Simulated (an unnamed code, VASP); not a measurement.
## Li2O in VASP and in the unnamed code

File INCAR:

```
PREC = Accurate
ENCUT = 750
EDIFF = 1E-7
ISMEAR = -1
SIGMA = 0.05
LREAL = F
LASPH = T
NELM = 120
ALGO = Normal
ISIF = 3
LWAVE = F
LCHARG = F
GGA = PS
IVDW = 13
IBRION = 2
NSW = 60
EDIFFG = -0.01
GGA_COMPAT = F
NELMIN = 4
```

The input KPOINTS:

```
Automatic mesh
0
Gamma
  10 10 10
```

Contents of POSCAR:

```
Li2O
1.0
    0.0000000000      2.3268543819      2.3268543819
    2.3268543819      0.0000000000      2.3268543819
    2.3268543819      2.3268543819      0.0000000000
O Li
1 2
Direct
    0.0000000000      0.0000000000      0.0000000000
    0.2500000000      0.2500000000      0.2500000000
    0.7500000000      0.7500000000      0.7500000000
```

The input input.yaml:

```yaml
crystal:
  lattice:
    - [0.0, 2.3268543819, 2.3268543819]
    - [2.3268543819, 0.0, 2.3268543819]
    - [2.3268543819, 2.3268543819, 0.0]
  atoms:
    - { symbol: O, position: [0.0, 0.0, 0.0] }
    - { symbol: Li, position: [0.25, 0.25, 0.25] }
    - { symbol: Li, position: [0.75, 0.75, 0.75] }
hamiltonian:
  xc: pbesol
  pseudopotentials: { kind: paw }
  dispersion: d4
kpoints:
  mp_grid: { grid: [10, 10, 10] }
scf:
  occupations: { method: fermi_dirac, width: 0.05 }
output:
  forces: true
  stress: true
  write_density: true
  write_potential: true
  elf: true
  volumetric_format: npy
relax:
  f_tol: 0.01
  max_steps: 40
  cell: { stress_tol: 0.05 }
```

Alike in both runs: task relaxation of cell and atoms; functional PBEsol; dispersion D4; k mesh 10 × 10 × 10; occupations fermi-dirac, width 0.05 eV; no spin polarisation.

|  | VASP | unnamed code |
| --- | --- | --- |
| version | VASP 6.6.1 | unnamed code |
| potentials or method | VASP PAW PBE potentials, release 64 (O, Li_sv) | unnamed-code PAW |
| plane-wave cutoff (eV) | 750 | 420 |
| valence electrons in the cell | 12 | 12 |

|  | VASP | unnamed code | unnamed code less VASP |
| --- | --- | --- | --- |
| gap on the k mesh at the Fermi level, each at its own relaxed structure (eV) | 4.89 | 4.90 | +0.014 |
| relaxed volume (Å³/atom) | 7.94 | 7.91 | -0.024 |
| relaxed cell length with the largest relative difference (Å) | 3.229 | 3.226 | -0.0033 |

VASP's potentials were made for PBE, not for PBEsol.

Noted on the unnamed code's run: the plane-wave basis is chosen anew once the cell has moved, so the energies of steps on either side of that aren't comparable.

Cost of the runs:

|  | VASP | unnamed code |
| --- | --- | --- |
| wall time | not given | 3.2 s |
| run on | 1 core | 2 threads |
| processor | AMD EPYC 9R45 (Zen 5) | Intel Xeon 6975P-C (Granite Rapids) |
| launch command | `mpirun -np 1 vasp_std > vasp.out` | `dft run input.yaml --threads 2 --pin off --max-ram 5632MiB --backend cpu --events-out ev --progress --plain --runs-dir out` |

Each time is that of a single run on a shared host, so it is rough. The unnamed code's time covers its whole relaxation, of 7 steps. The unnamed code was a development build. These times show the scale of the cost.
